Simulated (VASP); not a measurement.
# Ta12F in VASP: a series of runs

The runs below take Ta12F through single point, with LDA.

All numbers are computed with VASP 6.6.1; they aren't measurements. Logs are shortened: lines on timing, memory, paths and dates and some standing lists are left out, and cuts for length are marked.

**1. The cell of the first run**

The cell holds a slab with vacuum, 13 atoms: a = 5.634 Å, b = 5.634 Å, c = 21.444 Å, α = 90.00°, β = 90.00°, γ = 109.47°.

**2. Single point, LDA, collinear spin**

Contents of INCAR:

```
SYSTEM = Ta12F
  PREC = Accurate
  ENCUT = 520
  EDIFF = 1E-6
  ISMEAR = 0
  SIGMA = 0.1
  LREAL = .FALSE.
  LASPH = .TRUE.
  NELM = 200
  ALGO = Normal
  ISIF = 2
  LWAVE = .FALSE.
  LCHARG = .FALSE.
  ISPIN = 2
  MAGMOM = 0 0 0 0 0 0 0 0 0 0 0 0 1
  LORBIT = 11
  LMAXMIX = 4
  LDIPOL = .TRUE.
  IDIPOL = 3
  DIPOL = 0.5 0.5 0.302
  NBANDS = 86
  GGA_COMPAT = .FALSE.
  NELMDL = -8
  KPAR = 4
```

Contents of KPOINTS:

```
Automatic mesh
0
G
  5 5 1
  0 0 0
```

Contents of POSCAR:

```
Ta12F
1.0
    5.6341016702      0.0000000000      0.0000000000
   -1.8780338901      5.3118819959      0.0000000000
    0.0000000000      0.0000000000     21.4444204585
Ta F
12 1
Direct
    0.2500000000      0.2500000000      0.1865287060
    0.2500000000      0.7500000000      0.1865287060
    0.7500000000      0.2500000000      0.1865287060
    0.7500000000      0.7500000000      0.1865287060
    0.0000000000      0.0000000000      0.2901575821
    0.0000000000      0.5000000000      0.2901575821
    0.5000000000      0.0000000000      0.2901575821
    0.5000000000      0.5000000000      0.2901575821
    0.2500000000      0.2500000000      0.3937817054
    0.2500000000      0.7500000000      0.3937817054
    0.7500000000      0.2500000000      0.3937817054
    0.7500000000      0.7500000000      0.3937817054
    0.5000000000      0.5000000000      0.4474087083
```

Potentials or basis: VASP PAW LDA potentials, release 64 (Ta_pv, F).

Launch:

```console
cat potpaw_LDA.64/Ta_pv/POTCAR potpaw_LDA.64/F/POTCAR > POTCAR
mpirun -np 4 vasp_std > vasp.out
```

OUTCAR:

```text
SYSTEM = Ta12F
   PREC = Accurate
   ENCUT = 520
   EDIFF = 1E-6
   ISMEAR = 0
   LREAL = .FALSE.
   LASPH = .TRUE.
   NELM = 200
   ISIF = 2
   ISPIN = 2
   LORBIT = 11
   NELMDL = -8

 ion  position               nearest neighbor table
   1  0.250  0.250  0.187-   5 2.75   8 2.75   3 2.82   3 2.82   2 2.82   2 2.82   7 3.20   6 3.20
                             4 3.25   4 3.25
   2  0.250  0.750  0.187-   6 2.75   7 2.75   4 2.82   4 2.82   1 2.82   1 2.82   5 3.20   8 3.20
                             3 3.25   3 3.25
   3  0.750  0.250  0.187-   6 2.75   7 2.75   1 2.82   1 2.82   4 2.82   4 2.82   5 3.20   8 3.20
                             2 3.25   2 3.25
   4  0.750  0.750  0.187-   5 2.75   8 2.75   2 2.82   2 2.82   3 2.82   3 2.82   7 3.20   6 3.20
                             1 3.25   1 3.25
   5  0.000  0.000  0.290-   9 2.75  12 2.75   1 2.75   4 2.75   7 2.82   7 2.82   6 2.82   6 2.82
                            11 3.20  10 3.20   3 3.20   2 3.20   8 3.25   8 3.25
   6  0.000  0.500  0.290-  10 2.75  11 2.75   2 2.75   3 2.75   8 2.82   8 2.82   5 2.82   5 2.82
                             9 3.20  12 3.20   1 3.20   4 3.20   7 3.25   7 3.25
   7  0.500  0.000  0.290-  10 2.75  11 2.75   2 2.75   3 2.75   5 2.82   5 2.82   8 2.82   8 2.82
                             9 3.20  12 3.20   1 3.20   4 3.20   6 3.25   6 3.25
   8  0.500  0.500  0.290-   9 2.75  12 2.75   1 2.75   4 2.75   6 2.82   6 2.82   7 2.82   7 2.82
                            11 3.20  10 3.20   3 3.20   2 3.20   5 3.25   5 3.25
   9  0.250  0.250  0.394-  13 1.99   8 2.75   5 2.75  11 2.82  11 2.82  10 2.82  10 2.82   6 3.20
                             7 3.20  12 3.25  12 3.25
  10  0.250  0.750  0.394-  13 2.57   7 2.75   6 2.75  12 2.82  12 2.82   9 2.82   9 2.82   8 3.20
                             5 3.20  11 3.25  11 3.25
  11  0.750  0.250  0.394-  13 2.57   7 2.75   6 2.75   9 2.82   9 2.82  12 2.82  12 2.82   8 3.20
                             5 3.20  10 3.25  10 3.25
  12  0.750  0.750  0.394-  13 1.99   8 2.75   5 2.75  10 2.82  10 2.82  11 2.82  11 2.82   6 3.20
                             7 3.20   9 3.25   9 3.25
  13  0.500  0.500  0.447-   9 1.99  12 1.99  11 2.57  10 2.57

  LATTYP: Found a base centered orthorhombic cell.
 ALAT       =     6.5057002319
 B/A-ratio  =     1.4142135624
 C/A-ratio  =     3.2962509329

  Lattice vectors:

 A1 = (   5.6341016702,   0.0000000000,   0.0000000000)
 A2 = (  -1.8780338901,   5.3118819959,   0.0000000000)
 A3 = (   0.0000000000,   0.0000000000,  21.4444204585)

Analysis of symmetry for initial positions (statically):
=====================================================================
 Subroutine PRICEL returns:
 Original cell was already a primitive cell.

 Routine SETGRP: Setting up the symmetry group for a
 base centered orthorhombic supercell.

 Subroutine GETGRP returns: Found  4 space group operations
 (whereof  4 operations were pure point group operations)
 out of a pool of  8 trial point group operations.

The static configuration has the point symmetry C_2v.

Analysis of symmetry for dynamics (positions and initial velocities):
=====================================================================
 Subroutine PRICEL returns:
 Original cell was already a primitive cell.

 Routine SETGRP: Setting up the symmetry group for a
 base centered orthorhombic supercell.

 Subroutine GETGRP returns: Found  4 space group operations
 (whereof  4 operations were pure point group operations)
 out of a pool of  8 trial point group operations.

The dynamic configuration has the point symmetry C_2v.

Analysis of structural, dynamic, and magnetic symmetry:
=====================================================================
 Subroutine PRICEL returns:
 Original cell was already a primitive cell.

 Routine SETGRP: Setting up the symmetry group for a
 base centered orthorhombic supercell.

 Subroutine GETGRP returns: Found  4 space group operations
 (whereof  4 operations were pure point group operations)
 out of a pool of  8 trial point group operations.

The overall configuration has the point symmetry C_2v.

 Subroutine INISYM returns: Found  4 space group operations
 (whereof  4 operations are pure point group operations),
 and found     1 'primitive' translations

----------------------------------------------------------------------------------------

                                     Primitive cell

  volume of cell :     641.7818

  direct lattice vectors                    reciprocal lattice vectors
     5.634101670  0.000000000  0.000000000     0.177490585  0.062752398  0.000000000
    -1.878033890  5.311881996  0.000000000     0.000000000  0.188257194  0.000000000
     0.000000000  0.000000000 21.444420459     0.000000000  0.000000000  0.046632177

  length of vectors
     5.634101670  5.634101670 21.444420459     0.188257194  0.188257194  0.046632177

[... 74 lines left out ...]
   NGX,Y,Z   is equivalent  to a cutoff of  12.39, 12.39, 12.40 a.u.
   NGXF,Y,Z  is equivalent  to a cutoff of  24.79, 24.79, 24.81 a.u.
 SYSTEM =  Ta12F
   PREC   = accura    normal or accurate (medium, high low for compatibility)
   ISTART =      0    job   : 0-new  1-cont  2-samecut
   ICHARG =      2    charge: 1-file 2-atom 10-const
   ISPIN  =      2    spin polarized calculation?
   LNONCOLLINEAR =      F non collinear calculations
   LSORBIT =      F    spin-orbit coupling
   LASPH  =      T    aspherical Exc in radial PAW
   ENCUT  =  520.0 eV  38.22 Ry    6.18 a.u.  10.48 10.48 39.87*2*pi/ulx,y,z
   NELM   =    200;   NELMIN=  2; NELMDL= -8     # of ELM steps
   EDIFF  = 0.1E-05   stopping-criterion for ELM
   LREAL  =      F    real-space projection
   EDIFFG = 0.1E-04   stopping-criterion for IOM
   NSW    =      0    number of steps for IOM
   IBRION =     -1    ionic relax: 0-MD 1-quasi-New 2-CG
   NFREE  =      0    steps in history (QN), initial steepest desc. (CG)
   ISIF   =      2    stress and relaxation
   ISYM   =      2    0-nonsym 1-usesym 2-fastsym
   POTIM  = 0.5000    time-step for ionic-motion
   TEBEG  =    0.0;   TEEND  =   0.0 temperature during run
   PSTRESS=    0.0 pullay stress
   NELECT =     139.0000    total number of electrons
   NUPDOWN=      -1.0000    fix difference up-down
   EMIN   =  10.00;   EMAX   =-10.00  energy-range for DOS
   EFERMI =   0.00;   METHOD = LEGACY
   ISMEAR =     0;   SIGMA  =   0.10  broadening in eV -4-tet -1-fermi 0-gaus
   EFERMI_NEDOS =   21; number of points for ismear=-14 and -15
   IALGO  =     38    algorithm
   IMIX   =      4    mixing-type and parameters
     AMIX     =   0.40;   BMIX     =  1.00
     AMIX_MAG =   1.60;   BMIX_MAG =  1.00
  volume/ion in A,a.u.               =      49.37       333.15
  Fermi-wavevector in a.u.,A,eV,Ry     =   0.983144  1.857873 13.151022  0.966573
  Thomas-Fermi vector in A             =   2.114280
   LORBIT       =     11    0 simple, 1 ext, 2 COOP (PROOUT), +10 PAW based schemes
   GGA     = CA    functional components
   LHFCALC =     F    Hartree Fock is set to
   AEXX    =    0.0000 exact exchange contribution
   IVDW    =     0    specifies the selected vdW correction
   LEPSILON=     F    determine dielectric tensor
   LRPA    =     F    only Hartree local field effects (RPA)
 spin polarized calculation
 Gauss-broadening in eV      SIGMA  =   0.10
  energy-cutoff  :      520.00
  volume of cell :      641.78
 maximum number of plane-waves:     17318
 NGX is ok and might be reduce to    42

 dipolmoment           0.000000      0.000000      0.128523 electrons x Angstroem

 number of electron     138.9999985 magnetization       0.0005505

 dipolmoment           0.000000      0.000000     -0.070064 electrons x Angstroem

 Free energy of the ion-electron system (eV)
  ---------------------------------------------------
  ext. energy  EPLUGINS =         0.00000000
  ---------------------------------------------------
  free energy    TOTEN  =      -150.57753061 eV

  energy without entropy =     -150.50675681  energy(sigma->0) =     -150.54214371

 E-fermi :  -1.1000     XC(G=0):  -5.2731

 val. band max:       -1.1160831001   @ k =  -0.4000   0.4000   0.0000
 cond. band min:      -1.0872788457   @ k =  -0.4000   0.2000   0.0000
 fundamental gap:      0.0288042544
 Fermi energy:        -1.0999901074

 spin component 1

 k-point     1 :       0.0000    0.0000    0.0000
  band No.  band energies     occupation
      1     -35.9732      1.00000
      2     -35.5750      1.00000
      3     -35.5304      1.00000
      4     -35.4903      1.00000
      5     -35.4892      1.00000
      6     -35.4103      1.00000
[... 745 lines left out ...]
     80       0.3965      0.00000
     81       0.4957      0.00000
 Fermi energy:        -1.0999901074

 spin component 2

 k-point     1 :       0.0000    0.0000    0.0000
  band No.  band energies     occupation
      1     -35.9732      1.00000
      2     -35.5750      1.00000
      3     -35.5304      1.00000
      4     -35.4903      1.00000
      5     -35.4891      1.00000
      6     -35.4102      1.00000
[... 745 lines left out ...]
     80       0.3965      0.00000
     81       0.4958      0.00000
 [bands above 81 left out]

------------------------ aborting loop because EDIFF is reached ----------------------------------------

 vacuum level on the upper side and lower side of the slab       (xc-potential included)        -0.212         0.201

  FORCE on cell =-STRESS in cart. coord.  units (eV):
  Direction    XX          YY          ZZ          XY          YZ          ZX
  --------------------------------------------------------------------------------------
  -------------------------------------------------------------------------------------
  Total       -8.6460840     -6.9444860      5.3230545      2.4064231      0.0000000      0.0000000
  in kB      -21.5845313    -17.3365739     13.2887485      6.0075190      0.0000000      0.0000000
  external PRESSURE =      -8.5441189 kB  Pullay stress =       0.0000000 kB

 VOLUME and BASIS-vectors are now :
 -----------------------------------------------------------------------------
  energy-cutoff  :      520.00
  volume of cell :      641.78
      direct lattice vectors                 reciprocal lattice vectors
     5.634101670  0.000000000  0.000000000     0.177490585  0.062752398  0.000000000
    -1.878033890  5.311881996  0.000000000     0.000000000  0.188257194  0.000000000
     0.000000000  0.000000000 21.444420459     0.000000000  0.000000000  0.046632177

 POSITION                                       TOTAL-FORCE (eV/Angst)
 -----------------------------------------------------------------------------------
      0.93902      1.32797      4.00000         0.009894      0.013993     -0.076272
     -0.00000      3.98391      4.00000        -0.036478      0.025794      0.015878
      3.75607      1.32797      4.00000         0.036478     -0.025794      0.015878
      2.81705      3.98391      4.00000        -0.009894     -0.013993     -0.076272
      0.00000      0.00000      6.22226         0.000000      0.000000     -0.385276
     -0.93902      2.65594      6.22226         0.000000      0.000000     -0.062687
      2.81705      0.00000      6.22226         0.000000      0.000000     -0.062687
      1.87803      2.65594      6.22226         0.000000      0.000000     -0.146695
      0.93902      1.32797      8.44442        -1.278946     -1.808703     -0.853010
     -0.00000      3.98391      8.44442        -0.742656      0.525137     -0.257009
      3.75607      1.32797      8.44442         0.742656     -0.525137     -0.257009
      2.81705      3.98391      8.44442         1.278946      1.808703     -0.853010
      1.87803      2.65594      9.59442         0.000000      0.000000      2.998169
 -----------------------------------------------------------------------------------
    total drift:                               -0.000000     -0.000000     -0.000509

  FREE ENERGIE OF THE ION-ELECTRON SYSTEM (eV)
  ---------------------------------------------------
  free  energy   TOTEN  =      -150.5775306056 eV

  energy  without entropy=     -150.5067568119  energy(sigma->0) =     -150.54214371

 vacuum level on the upper side and lower side of the slab         3.522         3.945

 total charge

# of ion       s       p       d       tot
------------------------------------------
    1        0.390   6.100   2.465   8.954
    2        0.390   6.099   2.467   8.956
    3        0.390   6.099   2.467   8.956
    4        0.390   6.100   2.465   8.954
    5        0.391   6.202   2.492   9.085
    6        0.389   6.197   2.496   9.082
    7        0.389   6.197   2.496   9.082
    8        0.389   6.203   2.499   9.091
    9        0.375   6.153   2.498   9.027
   10        0.381   6.097   2.491   8.969
   11        0.381   6.097   2.491   8.969
   12        0.375   6.153   2.498   9.027
   13        1.740   4.362   0.000   6.102
--------------------------------------------------
tot          6.371  78.059  29.826 114.256

 magnetization (x)

# of ion       s       p       d       tot
------------------------------------------
    1        0.000   0.000   0.000   0.000
    2        0.000   0.000   0.000   0.000
    3        0.000   0.000   0.000   0.000
    4        0.000   0.000   0.000   0.000
    5        0.000   0.000   0.000   0.000
    6        0.000   0.000   0.000   0.000
    7        0.000   0.000   0.000   0.000
    8        0.000   0.000   0.000   0.000
    9       -0.000   0.000   0.000   0.000
   10        0.000   0.000   0.000   0.000
   11        0.000   0.000   0.000   0.000
   12       -0.000   0.000   0.000   0.000
   13        0.000   0.000   0.000   0.000
--------------------------------------------------
tot          0.000   0.000   0.000   0.000
```

Run time: 11 min. Hardware: 4 MPI ranks of Intel Xeon 6975P-C (Granite Rapids), shared host; peak memory 0.93 GiB.

What came out:

```yaml
Free_energy: -150.5775 eV
Largest_force: 2.998 eV/Å
Net_moment: 0.00 μB per cell
Valence_electrons_inside_the_program's_atomic_spheres: Ta 8.95, 8.96, 9.09, 9.08, 9.03, 8.97 (each value once); F 6.10
```

Forces on the atoms (eV/Å):
```
Ta   0.010  0.014 -0.076
Ta  -0.036  0.026  0.016
Ta   0.036 -0.026  0.016
Ta  -0.010 -0.014 -0.076
Ta   0.000  0.000 -0.385
Ta   0.000  0.000 -0.063
Ta   0.000  0.000 -0.063
Ta   0.000  0.000 -0.147
Ta  -1.279 -1.809 -0.853
Ta  -0.743  0.525 -0.257
Ta   0.743 -0.525 -0.257
Ta   1.279  1.809 -0.853
F    0.000  0.000  2.998
```

Caveat: spin-orbit coupling is left out, which moves the levels of the heavy elements.

**3. Single point, LDA, collinear spin**

Contents of INCAR:

```
SYSTEM = Ta12F
PREC = Accurate ; ENCUT = 520
EDIFF = 1E-6 ; ISMEAR = 0
SIGMA = 0.1 ; LREAL = .FALSE.
LASPH = .TRUE. ; NELM = 200
ALGO = Normal ; ISIF = 2
LWAVE = .FALSE. ; LCHARG = .FALSE.
ISPIN = 2 ; MAGMOM = 0 0 0 0 0 0 0 0 0 0 0 0 1
LORBIT = 11 ; LMAXMIX = 4
LDIPOL = .TRUE. ; IDIPOL = 3
DIPOL = 0.5 0.5 0.308 ; GGA = CA
NBANDS = 86 ; GGA_COMPAT = .FALSE.
NELMDL = -8 ; KPAR = 4
```

KPOINTS is that of step 2.

POSCAR: that of step 2 with these lines changed.

```diff
@@ -20,2 +20,2 @@
     0.7500000000      0.7500000000      0.3937817054
-    0.5000000000      0.5000000000      0.4474087083
+    0.2500000000      0.2500000000      0.5257507649
```

Potentials or basis: VASP PAW LDA potentials, release 64 (Ta_pv, F).

Launch:

```console
cat potpaw_LDA.64/Ta_pv/POTCAR potpaw_LDA.64/F/POTCAR > POTCAR
mpirun -np 4 vasp_std > vasp.out
```

OUTCAR:

```text
SYSTEM = Ta12F
   PREC = Accurate
   ENCUT = 520
   EDIFF = 1E-6
   ISMEAR = 0
   LREAL = .FALSE.
   LASPH = .TRUE.
   NELM = 200
   ISIF = 2
   ISPIN = 2
   LORBIT = 11
   GGA = CA
   NELMDL = -8

 ion  position               nearest neighbor table
   1  0.250  0.250  0.187-   5 2.75   8 2.75   3 2.82   3 2.82   2 2.82   2 2.82   7 3.20   6 3.20
                             4 3.25   4 3.25
   2  0.250  0.750  0.187-   6 2.75   7 2.75   4 2.82   4 2.82   1 2.82   1 2.82   5 3.20   8 3.20
                             3 3.25   3 3.25
   3  0.750  0.250  0.187-   6 2.75   7 2.75   1 2.82   1 2.82   4 2.82   4 2.82   5 3.20   8 3.20
                             2 3.25   2 3.25
   4  0.750  0.750  0.187-   5 2.75   8 2.75   2 2.82   2 2.82   3 2.82   3 2.82   7 3.20   6 3.20
                             1 3.25   1 3.25
[... 1794 lines left out ...]

  FREE ENERGIE OF THE ION-ELECTRON SYSTEM (eV)
  ---------------------------------------------------
  free  energy   TOTEN  =      -147.5137994849 eV

  energy  without entropy=     -147.4275358948  energy(sigma->0) =     -147.47066769

 vacuum level on the upper side and lower side of the slab         5.907         2.739

 total charge

# of ion       s       p       d       tot
------------------------------------------
    1        0.389   6.099   2.467   8.956
    2        0.389   6.099   2.469   8.957
    3        0.389   6.099   2.469   8.957
    4        0.389   6.097   2.471   8.957
    5        0.388   6.197   2.504   9.089
    6        0.388   6.198   2.499   9.086
    7        0.388   6.198   2.499   9.086
    8        0.388   6.197   2.504   9.089
    9        0.378   6.104   2.426   8.908
   10        0.389   6.089   2.475   8.954
   11        0.389   6.089   2.475   8.954
   12        0.391   6.089   2.484   8.964
   13        1.735   4.171   0.000   5.907
--------------------------------------------------
tot          6.392  77.729  29.742 113.862

 magnetization (x)

# of ion       s       p       d       tot
------------------------------------------
    1        0.000   0.000   0.000   0.000
    2        0.000   0.000   0.000   0.000
    3        0.000   0.000   0.000   0.000
    4        0.000   0.000   0.000   0.000
    5       -0.000   0.000   0.000   0.000
    6       -0.000   0.000   0.000   0.000
    7       -0.000   0.000   0.000   0.000
    8       -0.000   0.000   0.000   0.000
    9        0.000   0.000   0.000   0.000
   10        0.000   0.000   0.000   0.000
   11        0.000   0.000   0.000   0.000
   12        0.000   0.000   0.000   0.000
   13        0.000   0.000   0.000   0.000
--------------------------------------------------
tot          0.000   0.000   0.000   0.000
```

OSZICAR:

```text
N       E                     dE             d eps       ncg     rms          rms(c)
DAV:   1     0.122436913945E+04    0.12244E+04   -0.77224E+04  3864   0.141E+03
DAV:   2    -0.870550411531E+02   -0.13114E+04   -0.12826E+04  3608   0.381E+02
DAV:   3    -0.156884219154E+03   -0.69829E+02   -0.66477E+02  3746   0.746E+01
[... 26 lines left out ...]
DAV:  30    -0.147513662973E+03   -0.73509E-04   -0.10591E-05  2872   0.714E-03    0.116E-02
DAV:  31    -0.147513739510E+03   -0.76537E-04   -0.11685E-05  2824   0.108E-02    0.627E-03
DAV:  32    -0.147513780287E+03   -0.40776E-04   -0.56809E-06  2712   0.582E-03    0.306E-03
DAV:  33    -0.147513795361E+03   -0.15075E-04   -0.15135E-06  2400   0.328E-03    0.185E-03
DAV:  34    -0.147513799669E+03   -0.43075E-05   -0.90415E-07  2288   0.264E-03    0.126E-03
DAV:  35    -0.147513799485E+03    0.18403E-06   -0.50153E-07  2088   0.159E-03
   1 F= -.14751380E+03 E0= -.14747067E+03  d E =-.862636E-01  mag=     0.0008
```

It took 21 min on 4 MPI ranks of Intel Xeon Platinum 8259CL at 2.50GHz (Skylake/Cascade Lake), shared host; peak memory 0.99 GiB.

What came out:

```yaml
Free_energy: -147.5138 eV
Largest_force: 2.792 eV/Å
Net_moment: 0.00 μB per cell
Valence_electrons_inside_the_program's_atomic_spheres: Ta 8.96, 9.09, 8.91, 8.95 (each value once); F 5.91
```

Forces on the atoms (eV/Å):
```
Ta   0.000  0.000 -0.084
Ta   0.000  0.000 -0.044
Ta   0.000  0.000 -0.044
Ta   0.000  0.000 -0.005
Ta  -0.061 -0.087 -0.098
Ta   0.037 -0.026  0.032
Ta  -0.037  0.026  0.032
Ta   0.061  0.087 -0.098
Ta   0.000  0.000  2.708
Ta   0.000  0.000  0.268
Ta   0.000  0.000  0.268
Ta   0.000  0.000 -0.140
F    0.000  0.000 -2.792
```

Levels at points of the mesh, in eV from the Fermi level:
Spin up:
```csv
k point,band 67,band 68,band 69,band 70,band 71,band 72
"(0.00, 0.00, 0.00)",0.18,0.31,0.54,0.74,0.78,0.98
```
Spin down:
```tsv
k point	band 65	band 66	band 67	band 68	band 69	band 70	band 71	band 72	band 73	band 74
(0.00, 0.00, 0.00)	-0.17	-0.15	0.18	0.31	0.54	0.74	0.78	0.98	1.19	1.37
```

Caveat: spin-orbit coupling is left out, which moves the levels of the heavy elements.
